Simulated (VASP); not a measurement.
# WS (Pm-3m) in VASP: single point with r2SCAN+U

Aim: the single point of WS with r2SCAN+U.

Everything below comes from runs of VASP 6.6.1. Logs are shortened: lines on timing, memory, paths and dates and some standing lists are left out, and cuts for length are marked.

## (1) The cell of the first run

The structure is cubic, space group Pm-3m (No. 221). Conventional cell: a = 3.124 Å, b = 3.124 Å, c = 3.124 Å, α = 90.00°, β = 90.00°, γ = 90.00°. Within 3.6 Å of W (site symmetry m-3m) lie 8 S at 2.71 Å and 6 W at 3.12 Å. Within 3.6 Å of S (site symmetry m-3m) lie 8 W at 2.71 Å and 6 S at 3.12 Å.

## (2) Single point, r2SCAN+U, collinear spin

The input, POSCAR:

```
WS
1.0
    3.1236202295      0.0000000000      0.0000000000
    0.0000000000      3.1236202295      3.1236202295
    0.0000000000      0.0000000000      6.2472404589
W S
2 2
Direct
    1.0000000000      1.0000000000      0.0000000000
    1.0000000000      1.0000000000      0.5000000000
    0.5000000000      0.5000000000      0.0000000000
    0.5000000000      0.5000000000      0.5000000000
```

The input, INCAR.step1:

```
  ALGO = Normal
  EDIFF = 1E-4
  ENCUT = 520
  GGA = PE
  ISMEAR = 0
  ISPIN = 2
  KPAR = 4
  LASPH = T
  LCHARG = F
  LDAU = T
  LDAUJ = 0 0
  LDAUL = 2 -1
  LDAUTYPE = 2
  LDAUU = 6.2 0
  LMAXMIX = 4
  LREAL = F
  LWAVE = T
  MAGMOM = 1 -1 0 0
  NBANDS = 32
  NELM = 150
  PREC = Accurate
  SIGMA = 0.1
```

The input, INCAR.step2:

```
  ALGO = Normal
  EDIFF = 1E-6
  ENCUT = 520
  ISIF = 2
  ISMEAR = 0
  ISPIN = 2
  ISTART = 1
  KPAR = 4
  LASPH = T
  LCHARG = T
  LDAU = T
  LDAUJ = 0 0
  LDAUL = 2 -1
  LDAUPRINT = 1
  LDAUTYPE = 2
  LDAUU = 6.2 0
  LMAXMIX = 4
  LMIXTAU = T
  LORBIT = 11
  LREAL = F
  LVHAR = T
  LWAVE = F
  MAGMOM = 1 -1 0 0
  METAGGA = R2SCAN
  NBANDS = 32
  NELM = 150
  PREC = Accurate
  SIGMA = 0.1
```

The input, KPOINTS:

```
k-points
0
Gamma
  14 14 7
```

Potentials or basis: VASP PAW PBE potentials, release 64 (W_sv, S).

Command:

```
cat potpaw_PBE.64/W_sv/POTCAR potpaw_PBE.64/S/POTCAR > POTCAR
cp INCAR.step1 INCAR
mpirun -np 4 vasp_std > vasp.out
cp INCAR.step2 INCAR
mpirun -np 4 vasp_std > vasp.out
```

OUTCAR:

```text
EDIFF = 1E-6
   ENCUT = 520
   ISIF = 2
   ISMEAR = 0
   ISPIN = 2
   ISTART = 1
   LASPH = T
   LORBIT = 11
   LREAL = F
   METAGGA = R2SCAN
   NELM = 150
   PREC = Accurate

 ion  position               nearest neighbor table
   1  0.000  0.000  0.000-   4 2.71   4 2.71   4 2.71   4 2.71   3 2.71   3 2.71   3 2.71   3 2.71
                             2 3.12   2 3.12   2 3.12   2 3.12
   2  0.000  0.000  0.500-   3 2.71   3 2.71   3 2.71   3 2.71   4 2.71   4 2.71   4 2.71   4 2.71
                             1 3.12   1 3.12   1 3.12   1 3.12
   3  0.500  0.500  0.000-   2 2.71   2 2.71   2 2.71   2 2.71   1 2.71   1 2.71   1 2.71   1 2.71

   4  0.500  0.500  0.500-   1 2.71   1 2.71   1 2.71   1 2.71   2 2.71   2 2.71   2 2.71   2 2.71

  LATTYP: Found a simple tetragonal cell.
 ALAT       =     4.4174660922
 C/A-ratio  =     0.7071067812

  Lattice vectors:

 A1 = (   0.0000000000,   3.1236202295,  -3.1236202294)
 A2 = (   0.0000000000,   3.1236202295,   3.1236202295)
 A3 = (   3.1236202295,   0.0000000000,   0.0000000000)

Analysis of symmetry for initial positions (statically):
=====================================================================
 Subroutine PRICEL returns following result:

  LATTYP: Found a simple cubic cell.
 ALAT       =     3.1236202295
[... 12 lines left out ...]
 Subroutine GETGRP returns: Found 16 space group operations
 (whereof 16 operations were pure point group operations)
 out of a pool of 16 trial point group operations.

The static configuration has the point symmetry D_4h.

Analysis of symmetry for dynamics (positions and initial velocities):
=====================================================================
 Subroutine PRICEL returns following result:

  LATTYP: Found a simple cubic cell.
 ALAT       =     3.1236202295
[... 12 lines left out ...]
 Subroutine GETGRP returns: Found 16 space group operations
 (whereof 16 operations were pure point group operations)
[... 229 lines left out ...]
  o =  0.1312  v = -0.0000 -0.0000  0.8660 -0.0000  0.5000  0.0000  0.0000  0.0000  0.0000  0.0000      0.0000  0.0000  0.0000  0.0000  0.0000  0.0000  0.0000  0.0000  0.0000  0.0000
  o =  0.1520  v =  0.0000 -0.0000 -0.5000 -0.0000  0.8660  0.0000  0.0000  0.0000  0.0000  0.0000      0.0000  0.0000  0.0000  0.0000  0.0000  0.0000  0.0000  0.0000  0.0000  0.0000
  o =  0.3726  v =  0.0000  0.0000  0.0000  0.0000  0.0000  0.0000  1.0000 -0.0000  0.0000  0.0000      0.0000  0.0000  0.0000  0.0000  0.0000  0.0000  0.0000  0.0000  0.0000  0.0000
  o =  0.5155  v =  0.0000  0.0000  0.0000  0.0000  0.0000  0.0000  0.0000  0.5000 -0.0000 -0.8660      0.0000  0.0000  0.0000  0.0000  0.0000  0.0000  0.0000  0.0000  0.0000  0.0000
  o =  0.6519  v =  0.0000  0.0000  0.0000  0.0000  0.0000  0.3827  0.0000  0.0000 -0.9239  0.0000      0.0000  0.0000  0.0000  0.0000  0.0000  0.0000  0.0000  0.0000  0.0000  0.0000
  o =  0.6519  v =  0.0000  0.0000  0.0000  0.0000  0.0000 -0.9239  0.0000  0.0000 -0.3827  0.0000      0.0000  0.0000  0.0000  0.0000  0.0000  0.0000  0.0000  0.0000  0.0000  0.0000
  o =  0.6591  v =  0.0000  0.0000  0.0000  0.0000  0.0000  0.0000 -0.0000  0.8660  0.0000  0.5000      0.0000  0.0000  0.0000  0.0000  0.0000  0.0000  0.0000  0.0000  0.0000  0.0000

 number of electron      40.0000007 magnetization      -0.0000000

 Free energy of the ion-electron system (eV)
  ---------------------------------------------------
  ext. energy  EPLUGINS =         0.00000000
  ---------------------------------------------------
  free energy    TOTEN  =      -105.06618331 eV

  energy without entropy =     -105.05988939  energy(sigma->0) =     -105.06303635

 E-fermi :  11.4814     XC(G=0): -13.4531

 val. band max:       11.4813609877   @ k =   0.1429   0.2143   0.0000
 cond. band min:      11.4881039502   @ k =   0.0000   0.0000   0.2857
 fundamental gap:      0.0067429624
 Fermi energy:        11.4814428682

 spin component 1

 k-point     1 :       0.0000    0.0000    0.0000
  band No.  band energies     occupation
      1     -66.2411      1.00000
      2     -64.9232      1.00000
      3     -30.1436      1.00000
      4     -30.1436      1.00000
      5     -29.8934      1.00000
      6     -28.2577      1.00000
[... 1673 lines left out ...]
     31      18.1698      0.00000
     32      19.0715      0.00000

 [... further k-points ...]

------------------------ aborting loop because EDIFF is reached ----------------------------------------

  FORCE on cell =-STRESS in cart. coord.  units (eV):
  Direction    XX          YY          ZZ          XY          YZ          ZX
  --------------------------------------------------------------------------------------
  -------------------------------------------------------------------------------------
  Total        2.3909518      2.4992178      2.4992178      0.0000000      0.0000000     -0.0000000
  in kB       62.8458681     65.6916252     65.6916252      0.0000000      0.0000000     -0.0000000
  external PRESSURE =      64.7430395 kB  Pullay stress =       0.0000000 kB

 VOLUME and BASIS-vectors are now :
 -----------------------------------------------------------------------------
  energy-cutoff  :      520.00
  volume of cell :       60.95
      direct lattice vectors                 reciprocal lattice vectors
     3.123620230  0.000000000  0.000000000     0.320141351  0.000000000  0.000000000
     0.000000000  3.123620230  3.123620230     0.000000000  0.320141351  0.000000000
     0.000000000  0.000000000  6.247240459     0.000000000 -0.160070675  0.160070675

 POSITION                                       TOTAL-FORCE (eV/Angst)
 -----------------------------------------------------------------------------------
      0.00000      0.00000      0.00000        -0.000000      0.000000      0.000000
      0.00000      0.00000      3.12362        -0.000000      0.000000      0.000000
      1.56181      1.56181      1.56181         0.000000     -0.000000      0.000000
      1.56181      1.56181      4.68543        -0.000000     -0.000000     -0.000000
 -----------------------------------------------------------------------------------
    total drift:                                0.000000     -0.000000      0.000000

  FREE ENERGIE OF THE ION-ELECTRON SYSTEM (eV)
  ---------------------------------------------------
  free  energy   TOTEN  =      -105.0661833140 eV

  energy  without entropy=     -105.0598893923  energy(sigma->0) =     -105.06303635

 total charge

# of ion       s       p       d       tot
------------------------------------------
    1        2.276   6.198   3.320  11.795
    2        2.276   6.198   3.320  11.795
    3        1.340   2.342   0.000   3.682
    4        1.340   2.342   0.000   3.682
--------------------------------------------------
tot          7.233  17.080   6.641  30.954

 magnetization (x)

# of ion       s       p       d       tot
------------------------------------------
    1        0.091   0.057   2.316   2.464
    2       -0.091  -0.057  -2.316  -2.464
    3        0.000   0.000   0.000   0.000
    4        0.000   0.000   0.000   0.000
--------------------------------------------------
tot          0.000   0.000   0.000   0.000
```

It took 22 min on 4 MPI ranks of Oxide Virtual Turin-like, shared host; peak memory 0.54 GiB.

What came out:

* Free energy: -105.0662 eV
* Pressure: 6.5 GPa
* Band gap on the k mesh: zero (filled and empty bands overlap)
* Net moment: 0.00 μB per cell
* Site moments: W +2.46, -2.46; S +0.00 μB
* Valence electrons inside the program's atomic spheres: W 11.79; S 3.68

Levels at points of the mesh, in eV from the Fermi level:
Spin up:
```
           k point  band 16  band 17  band 18  band 19  band 20  band 21  band 22  band 23  band 24  band 25
(0.00, 0.00, 0.00)    -3.34    -3.34    -3.14    -2.74    -2.74    -2.09    -0.23     1.05     3.05     3.05
(0.50, 0.00, 0.00)    -4.70    -4.16     1.18     1.83     1.83     1.90     2.07     2.73     2.73     4.18
(0.00, 0.50, 0.00)    -3.98    -3.91    -3.10     0.67     0.67     1.98     3.59     4.23     4.72     4.72
(0.50, 0.50, 0.00)    -4.50    -2.73    -2.73    -2.24    -1.84    -1.84     1.46     1.99     2.15     2.15
```
Spin down:
| k point | band 18 | band 19 | band 20 | band 21 | band 22 | band 23 |
| --- | --- | --- | --- | --- | --- | --- |
| (0.00, 0.00, 0.00) | -3.14 | -2.74 | -2.74 | -2.09 | -0.23 | 1.05 |
| (0.50, 0.00, 0.00) | 1.18 | 1.83 | 1.83 | 1.90 | 2.07 | 2.73 |
| (0.00, 0.50, 0.00) | -3.10 | 0.67 | 0.67 | 1.98 | 3.59 | 4.23 |
| (0.50, 0.50, 0.00) | -2.73 | -2.24 | -1.84 | -1.84 | 1.46 | 1.99 |

Eigenvalues of the final occupation matrices:
| site | spin | trace | eigenvalues |
| --- | --- | --- | --- |
| site 1 d | 1 | 2.85 | 0.37 0.52 0.65 0.65 0.66 |
| site 1 d | 2 | 0.51 | 0.07 0.08 0.08 0.13 0.15 |
| site 2 d | 1 | 0.51 | 0.07 0.08 0.08 0.13 0.15 |
| site 2 d | 2 | 2.85 | 0.37 0.52 0.65 0.65 0.66 |

Caveat: the cell stands under pressure; the PAW data sets were made with another functional, which shifts forces and pressure a little; spin-orbit coupling is left out, which moves the levels of the heavy elements.
